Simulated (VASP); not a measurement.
# LiTa16 in VASP: further runs

The runs below take LiTa16 through single point, with PBE.

All numbers are computed with VASP 6.6.1; they aren't measurements. Logs are shortened: lines on timing, memory, paths and dates and some standing lists are left out, and cuts for length are marked.

### 1 The cell of the first run

The cell holds a slab with vacuum, 17 atoms: a = 6.638 Å, b = 6.638 Å, c = 20.300 Å, α = 90.00°, β = 90.00°, γ = 90.00°.

### 2 Single point, PBE

Contents of INCAR:

```
ALGO = Normal ; DIPOL = 0.5 0.5 0.331
EDIFF = 1E-6 ; ENCUT = 520
GGA = PE ; IDIPOL = 3
ISIF = 2 ; ISMEAR = 0
LASPH = T ; LCHARG = F
LDIPOL = T ; LREAL = Auto
LWAVE = F ; NBANDS = 104
NELM = 80 ; PREC = Accurate
SIGMA = 0.1
```

Contents of KPOINTS:

```
k-points
0
Gamma
  4 4 1
```

Contents of POSCAR:

```
LiTa16
1.0
    6.6379342679      0.0000000000      0.0000000000
    0.0000000000      6.6379342679      0.0000000000
    0.0000000000      0.0000000000     20.2996559574
Ta Li
16 1
Direct
    0.2500000000      0.2500000000      0.1970476745
    0.2500000000      0.7500000000      0.1970476745
    0.7500000000      0.2500000000      0.1970476745
    0.7500000000      0.7500000000      0.1970476745
    0.0000000000      0.0000000000      0.2787970190
    0.0000000000      0.5000000000      0.2787970190
    0.5000000000      0.0000000000      0.2787970190
    0.5000000000      0.5000000000      0.2787970190
    0.2500000000      0.2500000000      0.3599139064
    0.2500000000      0.7500000000      0.3599139064
    0.7500000000      0.2500000000      0.3599139064
    0.7500000000      0.7500000000      0.3599139064
    0.0000000000      0.0000000000      0.4334879357
    0.0000000000      0.5000000000      0.4334879357
    0.5000000000      0.0000000000      0.4334879357
    0.5000000000      0.5000000000      0.4334879357
    0.1250000000      0.2500000000      0.5480619044
```

Potentials or basis: VASP PAW PBE potentials, release 64 (Ta_pv, Li_sv).

Launch:

```console
$ cat potpaw_PBE.64/Ta_pv/POTCAR potpaw_PBE.64/Li_sv/POTCAR > POTCAR
$ mpirun -np 1 vasp_std > vasp.out
```

OUTCAR:

```text
EDIFF = 1E-6
   ENCUT = 520
   GGA = PE
   ISIF = 2
   ISMEAR = 0
   LASPH = T
   LREAL = Auto
   NELM = 80
   PREC = Accurate

 ion  position               nearest neighbor table
   1  0.250  0.250  0.197-   5 2.87   6 2.87   7 2.87   8 2.87   9 3.31   3 3.32   2 3.32   2 3.32
                             3 3.32
   2  0.250  0.750  0.197-   5 2.87   6 2.87   7 2.87   8 2.87  10 3.31   4 3.32   1 3.32   1 3.32
                             4 3.32
   3  0.750  0.250  0.197-   5 2.87   6 2.87   7 2.87   8 2.87  11 3.31   4 3.32   1 3.32   4 3.32
                             1 3.32
   4  0.750  0.750  0.197-   5 2.87   6 2.87   7 2.87   8 2.87  12 3.31   3 3.32   2 3.32   3 3.32
                             2 3.32
   5  0.000  0.000  0.279-   9 2.87  10 2.87  11 2.87  12 2.87   1 2.87   2 2.87   3 2.87   4 2.87
                            13 3.14   7 3.32   6 3.32   6 3.32   7 3.32
   6  0.000  0.500  0.279-   9 2.87  10 2.87  11 2.87  12 2.87   1 2.87   2 2.87   3 2.87   4 2.87
                            14 3.14   8 3.32   5 3.32   5 3.32   8 3.32
   7  0.500  0.000  0.279-   9 2.87  10 2.87  11 2.87  12 2.87   1 2.87   2 2.87   3 2.87   4 2.87
                            15 3.14   8 3.32   5 3.32   8 3.32   5 3.32
   8  0.500  0.500  0.279-   9 2.87  10 2.87  11 2.87  12 2.87   1 2.87   2 2.87   3 2.87   4 2.87
                            16 3.14   7 3.32   6 3.32   7 3.32   6 3.32
   9  0.250  0.250  0.360-  13 2.78  14 2.78  15 2.78  16 2.78   5 2.87   6 2.87   7 2.87   8 2.87
                             1 3.31  10 3.32  11 3.32  10 3.32  11 3.32
  10  0.250  0.750  0.360-  13 2.78  14 2.78  15 2.78  16 2.78   5 2.87   6 2.87   7 2.87   8 2.87
                             2 3.31   9 3.32  12 3.32   9 3.32  12 3.32
  11  0.750  0.250  0.360-  13 2.78  14 2.78  15 2.78  16 2.78   5 2.87   6 2.87   7 2.87   8 2.87
                             3 3.31   9 3.32  12 3.32  12 3.32   9 3.32
  12  0.750  0.750  0.360-  13 2.78  14 2.78  15 2.78  16 2.78   5 2.87   6 2.87   7 2.87   8 2.87
                             4 3.31  10 3.32  11 3.32  11 3.32  10 3.32
  13  0.000  0.000  0.433-   9 2.78  10 2.78  11 2.78  12 2.78  17 2.98   5 3.14  15 3.32  14 3.32
                            14 3.32  15 3.32
  14  0.000  0.500  0.433-   9 2.78  10 2.78  11 2.78  12 2.78  17 2.98   6 3.14  16 3.32  13 3.32
                            13 3.32  16 3.32
  15  0.500  0.000  0.433-   9 2.78  10 2.78  11 2.78  12 2.78   7 3.14  13 3.32  16 3.32  16 3.32
                            13 3.32
  16  0.500  0.500  0.433-   9 2.78  10 2.78  11 2.78  12 2.78   8 3.14  14 3.32  15 3.32  15 3.32
                            14 3.32
  17  0.125  0.250  0.548-  13 2.98  14 2.98

  LATTYP: Found a simple tetragonal cell.
 ALAT       =     6.6379342679
 C/A-ratio  =     3.0581284987

  Lattice vectors:

 A1 = (   6.6379342679,   0.0000000000,   0.0000000000)
 A2 = (   0.0000000000,   6.6379342679,   0.0000000000)
 A3 = (   0.0000000000,   0.0000000000,  20.2996559574)

Analysis of symmetry for initial positions (statically):
=====================================================================
 Subroutine PRICEL returns:
 Original cell was already a primitive cell.

 Routine SETGRP: Setting up the symmetry group for a
[... 161 lines left out ...]
   GGA     = PE    functional components
   LHFCALC =     F    Hartree Fock is set to
   AEXX    =    0.0000 exact exchange contribution
   IVDW    =     0    specifies the selected vdW correction
   LEPSILON=     F    determine dielectric tensor
   LRPA    =     F    only Hartree local field effects (RPA)
 non-spin polarized calculation
 Gauss-broadening in eV      SIGMA  =   0.10
  energy-cutoff  :      520.00
  volume of cell :      894.45
 maximum number of plane-waves:     24163
 NGX is ok and might be reduce to    50

 dipolmoment           0.000000      0.000000      0.295694 electrons x Angstroem

 number of electron     178.9999951 magnetization

 dipolmoment           0.000000      0.000000     -0.274211 electrons x Angstroem

 Free energy of the ion-electron system (eV)
  ---------------------------------------------------
  ext. energy  EPLUGINS =         0.00000000
  ---------------------------------------------------
  free energy    TOTEN  =      -175.81341634 eV

  energy without entropy =     -175.72324834  energy(sigma->0) =     -175.76833234

 E-fermi :  -0.2401     XC(G=0):  -5.4804

 val. band max:       -0.2516676808   @ k =   0.5000   0.2500   0.0000
 cond. band min:      -0.2251025232   @ k =  -0.2500   0.5000   0.0000
 fundamental gap:      0.0265651576
 Fermi energy:        -0.2400618775

 k-point     1 :       0.0000    0.0000    0.0000
  band No.  band energies     occupation
      1     -48.0356      2.00000
      2     -35.2502      2.00000
      3     -35.2490      2.00000
      4     -35.2390      2.00000
      5     -35.2387      2.00000
      6     -35.2360      2.00000
[... 925 lines left out ...]
    100       0.1517      0.00000
    101       0.2260      0.00000
 [bands above 101 left out]

------------------------ aborting loop because EDIFF is reached ----------------------------------------

 vacuum level on the upper side and lower side of the slab       (xc-potential included)        -0.810         0.332

  FORCE on cell =-STRESS in cart. coord.  units (eV):
  Direction    XX          YY          ZZ          XY          YZ          ZX
  --------------------------------------------------------------------------------------
  -------------------------------------------------------------------------------------
  Total      -18.7413554    -18.3557811     -4.3514713      0.0000000      0.0000000      0.4693880
  in kB      -33.5704379    -32.8797783     -7.7945695      0.0000000      0.0000000      0.8407910
  external PRESSURE =     -24.7482619 kB  Pullay stress =       0.0000000 kB

 VOLUME and BASIS-vectors are now :
 -----------------------------------------------------------------------------
  energy-cutoff  :      520.00
  volume of cell :      894.45
      direct lattice vectors                 reciprocal lattice vectors
     6.637934268  0.000000000  0.000000000     0.150649277  0.000000000  0.000000000
     0.000000000  6.637934268  0.000000000     0.000000000  0.150649277  0.000000000
     0.000000000  0.000000000 20.299655957     0.000000000  0.000000000  0.049261919

 POSITION                                       TOTAL-FORCE (eV/Angst)
 -----------------------------------------------------------------------------------
      1.65948      1.65948      4.00000         0.005346      0.000000      0.790268
      1.65948      4.97845      4.00000         0.010926      0.000000      0.766876
      4.97845      1.65948      4.00000        -0.012102      0.000000      0.766088
      4.97845      4.97845      4.00000        -0.014513      0.000000      0.801653
      0.00000      0.00000      5.65948         0.028385      0.017596     -0.857680
      0.00000      3.31897      5.65948         0.028385     -0.017596     -0.857680
[... 9 lines left out ...]
      3.31897      3.31897      8.79966        -0.086140     -0.045178      0.146775
      0.82974      1.65948     11.12547         0.239682      0.000000     -0.000098
 -----------------------------------------------------------------------------------
    total drift:                               -0.000526      0.000000      0.005042

  FREE ENERGIE OF THE ION-ELECTRON SYSTEM (eV)
  ---------------------------------------------------
  free  energy   TOTEN  =      -175.8134163450 eV

  energy  without entropy=     -175.7232483390  energy(sigma->0) =     -175.76833234

 vacuum level on the upper side and lower side of the slab         2.403         3.581
```

OSZICAR:

```text
N       E                     dE             d eps       ncg     rms          rms(c)
DAV:   1     0.150590966908E+04    0.15059E+04   -0.97972E+04  2480   0.149E+03
DAV:   2    -0.101869987015E+03   -0.16078E+04   -0.15775E+04  2144   0.391E+02
DAV:   3    -0.190388659203E+03   -0.88519E+02   -0.85647E+02  2536   0.733E+01
[... 25 lines left out ...]
DAV:  29    -0.175813397118E+03   -0.27313E-04   -0.17733E-06  1368   0.306E-03    0.204E-03
DAV:  30    -0.175813407272E+03   -0.10154E-04   -0.81445E-07  1256   0.211E-03    0.186E-03
DAV:  31    -0.175813413328E+03   -0.60557E-05   -0.69232E-07  1272   0.183E-03    0.136E-03
DAV:  32    -0.175813415901E+03   -0.25730E-05   -0.59910E-07  1208   0.182E-03    0.648E-04
DAV:  33    -0.175813416345E+03   -0.44433E-06   -0.20461E-07  1128   0.130E-03
   1 F= -.17581342E+03 E0= -.17576833E+03  d E =-.901680E-01
```

stdout:

```text
POSCAR found type information on POSCAR TaLi
 POSCAR found :  2 types and      17 ions
 scaLAPACK will be used
 LDA part: xc-table for (Slater+PW92), standard interpolation
 POSCAR, INCAR and KPOINTS ok, starting setup
 FFT: planning ... GRIDC
 FFT: planning ... GRID_SOFT
 FFT: planning ... GRID
 WAVECAR not read
 entering main loop
```

Run time: 1.5 h. Hardware: 1 thread of Intel Xeon 8259CL, shared host; peak memory 1.1 GiB.

Results:

| Item | Value |
| --- | --- |
| Free energy | -175.8134 eV |
| Largest force | 0.858 eV/Å |
| Band gap on the k mesh | zero (an odd number of electrons rules out a gap without spin polarisation) |

Forces on the atoms (eV/Å):
```
Ta   0.005  0.000  0.790
Ta   0.011  0.000  0.767
Ta  -0.012  0.000  0.766
Ta  -0.015  0.000  0.802
Ta   0.028  0.018 -0.858
Ta   0.028 -0.018 -0.858
Ta  -0.023  0.032 -0.816
Ta  -0.023 -0.032 -0.816
Ta  -0.005  0.000  0.020
Ta   0.083  0.000 -0.089
Ta   0.018  0.000 -0.070
Ta  -0.027  0.000 -0.014
Ta  -0.069 -0.052  0.040
Ta  -0.069  0.052  0.040
Ta  -0.086  0.045  0.147
Ta  -0.086 -0.045  0.147
Li   0.240  0.000  0.000
```

Caveat: the cutoff is under 1.25 times the usual one of these potentials, so pressure, stress and relaxed cells hold a basis-set (Pulay) error; spin-orbit coupling is left out, which moves the levels of the heavy elements.

### 3 Single point, PBE

Contents of INCAR:

```
  PREC = Accurate
  ENCUT = 520
  EDIFF = 1E-6
  ISMEAR = 0
  SIGMA = 0.1
  LREAL = Auto
  LASPH = True
  NELM = 60
  ALGO = Normal
  ISIF = 2
  LWAVE = False
  LCHARG = True
  LDIPOL = True
  IDIPOL = 3
  DIPOL = 0.5 0.5 0.330
  GGA = PE
  LELF = True
  LVHAR = True
  LVACPOTAV = True
  NBANDS = 104
```

Contents of KPOINTS:

```
Automatic mesh
0
Gamma
  4 4 1
```

POSCAR: that of step 2 with these lines changed.

```diff
@@ -24,2 +24,2 @@
     0.5000000000      0.5000000000      0.4334879357
-    0.1250000000      0.2500000000      0.5480619044
+    0.1875000000      0.2500000000      0.5390393503
```

Potentials or basis: VASP PAW PBE potentials, release 64 (Ta_pv, Li_sv).

Launch:

```console
$ cat potpaw_PBE.64/Ta_pv/POTCAR potpaw_PBE.64/Li_sv/POTCAR > POTCAR
$ mpirun -np 1 vasp_std > vasp.out
```

OUTCAR:

```text
PREC = Accurate
   ENCUT = 520
   EDIFF = 1E-6
   ISMEAR = 0
   LREAL = Auto
   LASPH = True
   NELM = 60
   ISIF = 2
   GGA = PE

 ion  position               nearest neighbor table
   1  0.250  0.250  0.197-   5 2.87   6 2.87   7 2.87   8 2.87   9 3.31   3 3.32   2 3.32   2 3.32
                             3 3.32
   2  0.250  0.750  0.197-   5 2.87   6 2.87   7 2.87   8 2.87  10 3.31   4 3.32   1 3.32   1 3.32
                             4 3.32
   3  0.750  0.250  0.197-   5 2.87   6 2.87   7 2.87   8 2.87  11 3.31   4 3.32   1 3.32   4 3.32
                             1 3.32
   4  0.750  0.750  0.197-   5 2.87   6 2.87   7 2.87   8 2.87  12 3.31   3 3.32   2 3.32   3 3.32
                             2 3.32
   5  0.000  0.000  0.279-   9 2.87  10 2.87  11 2.87  12 2.87   1 2.87   2 2.87   3 2.87   4 2.87
                            13 3.14   7 3.32   6 3.32   6 3.32   7 3.32
   6  0.000  0.500  0.279-   9 2.87  10 2.87  11 2.87  12 2.87   1 2.87   2 2.87   3 2.87   4 2.87
                            14 3.14   8 3.32   5 3.32   5 3.32   8 3.32
   7  0.500  0.000  0.279-   9 2.87  10 2.87  11 2.87  12 2.87   1 2.87   2 2.87   3 2.87   4 2.87
                            15 3.14   8 3.32   5 3.32   8 3.32   5 3.32
   8  0.500  0.500  0.279-   9 2.87  10 2.87  11 2.87  12 2.87   1 2.87   2 2.87   3 2.87   4 2.87
                            16 3.14   7 3.32   6 3.32   7 3.32   6 3.32
   9  0.250  0.250  0.360-  13 2.78  14 2.78  15 2.78  16 2.78   5 2.87   6 2.87   7 2.87   8 2.87
                             1 3.31  10 3.32  11 3.32  10 3.32  11 3.32
  10  0.250  0.750  0.360-  13 2.78  14 2.78  15 2.78  16 2.78   5 2.87   6 2.87   7 2.87   8 2.87
                             2 3.31   9 3.32  12 3.32   9 3.32  12 3.32
  11  0.750  0.250  0.360-  13 2.78  14 2.78  15 2.78  16 2.78   5 2.87   6 2.87   7 2.87   8 2.87
                             3 3.31   9 3.32  12 3.32  12 3.32   9 3.32
  12  0.750  0.750  0.360-  13 2.78  14 2.78  15 2.78  16 2.78   5 2.87   6 2.87   7 2.87   8 2.87
                             4 3.31  10 3.32  11 3.32  11 3.32  10 3.32
  13  0.000  0.000  0.433-   9 2.78  10 2.78  11 2.78  12 2.78  17 2.98   5 3.14  15 3.32  14 3.32
                            14 3.32  15 3.32
  14  0.000  0.500  0.433-   9 2.78  10 2.78  11 2.78  12 2.78  17 2.98   6 3.14  16 3.32  13 3.32
                            13 3.32  16 3.32
  15  0.500  0.000  0.433-   9 2.78  10 2.78  11 2.78  12 2.78   7 3.14  13 3.32  16 3.32  16 3.32
                            13 3.32
  16  0.500  0.500  0.433-   9 2.78  10 2.78  11 2.78  12 2.78   8 3.14  14 3.32  15 3.32  15 3.32
                            14 3.32
[... 198 lines left out ...]

 Free energy of the ion-electron system (eV)
  ---------------------------------------------------
  ext. energy  EPLUGINS =         0.00000000
  ---------------------------------------------------
  free energy    TOTEN  =      -175.92076681 eV

  energy without entropy =     -175.82778166  energy(sigma->0) =     -175.87427424

 E-fermi :  -0.2906     XC(G=0):  -5.4584

 val. band max:       -0.2914621644   @ k =  -0.2500   0.5000   0.0000
 cond. band min:      -0.2788342176   @ k =  -0.2500   0.5000   0.0000
 fundamental gap:      0.0126279468
 Fermi energy:        -0.2906098667

 k-point     1 :       0.0000    0.0000    0.0000
  band No.  band energies     occupation
      1     -47.8333      2.00000
      2     -35.2967      2.00000
      3     -35.2965      2.00000
      4     -35.2874      2.00000
      5     -35.2872      2.00000
      6     -35.2853      2.00000
[... 925 lines left out ...]
    100       0.0796      0.00000
    101       0.1720      0.00000
 [bands above 101 left out]

------------------------ aborting loop because EDIFF is reached ----------------------------------------

  FORCE on cell =-STRESS in cart. coord.  units (eV):
  Direction    XX          YY          ZZ          XY          YZ          ZX
  --------------------------------------------------------------------------------------
  -------------------------------------------------------------------------------------
  Total      -18.3716165    -18.1665241     -4.3204065      0.0000000      0.0000000      0.4334107
  in kB      -32.9081434    -32.5407718     -7.7389247      0.0000000      0.0000000      0.7763465
  external PRESSURE =     -24.3959466 kB  Pullay stress =       0.0000000 kB

 VOLUME and BASIS-vectors are now :
 -----------------------------------------------------------------------------
  energy-cutoff  :      520.00
  volume of cell :      894.45
      direct lattice vectors                 reciprocal lattice vectors
     6.637934268  0.000000000  0.000000000     0.150649277  0.000000000  0.000000000
     0.000000000  6.637934268  0.000000000     0.000000000  0.150649277  0.000000000
     0.000000000  0.000000000 20.299655957     0.000000000  0.000000000  0.049261919

 POSITION                                       TOTAL-FORCE (eV/Angst)
 -----------------------------------------------------------------------------------
      1.65948      1.65948      4.00000         0.005383      0.000000      0.803436
      1.65948      4.97845      4.00000         0.002642      0.000000      0.760776
      4.97845      1.65948      4.00000        -0.010846      0.000000      0.758382
      4.97845      4.97845      4.00000        -0.007107      0.000000      0.825796
      0.00000      0.00000      5.65948         0.037024      0.029528     -0.873676
      0.00000      3.31897      5.65948         0.037024     -0.029528     -0.873676
[... 9 lines left out ...]
      3.31897      3.31897      8.79966        -0.056046     -0.006533      0.143459
      1.24461      1.65948     10.94231         0.246851      0.000000     -0.002252
 -----------------------------------------------------------------------------------
    total drift:                               -0.000072      0.000000      0.000017

  FREE ENERGIE OF THE ION-ELECTRON SYSTEM (eV)
  ---------------------------------------------------
  free  energy   TOTEN  =      -175.9207668150 eV

  energy  without entropy=     -175.8277816552  energy(sigma->0) =     -175.87427424

 vacuum level on the upper side and lower side of the slab         2.821         3.734
```

Wall time 1.9 h (1 thread of Intel Xeon 8259CL, shared host); peak memory 1.1 GiB.

Results:

```
Free energy            : -175.9208 eV
Largest force          : 0.875 eV/Å
Band gap on the k mesh : zero (an odd number of electrons rules out a gap without spin polarisation)
```

Forces on the atoms (eV/Å):
```
Ta   0.005  0.000  0.803
Ta   0.003  0.000  0.761
Ta  -0.011  0.000  0.758
Ta  -0.007  0.000  0.826
Ta   0.037  0.030 -0.874
Ta   0.037 -0.030 -0.874
Ta  -0.032  0.035 -0.846
Ta  -0.032 -0.035 -0.846
Ta  -0.003  0.000  0.101
Ta   0.064  0.000 -0.096
Ta   0.014  0.000 -0.084
Ta  -0.002  0.000  0.030
Ta  -0.104 -0.085  0.026
Ta  -0.104  0.085  0.026
Ta  -0.056  0.007  0.143
Ta  -0.056 -0.007  0.143
Li   0.247  0.000 -0.002
```

Caveat: the cutoff is under 1.25 times the usual one of these potentials, so pressure, stress and relaxed cells hold a basis-set (Pulay) error; spin-orbit coupling is left out, which moves the levels of the heavy elements.

The gap in the log of VASP goes by the Fermi energy; the results here count the filled bands.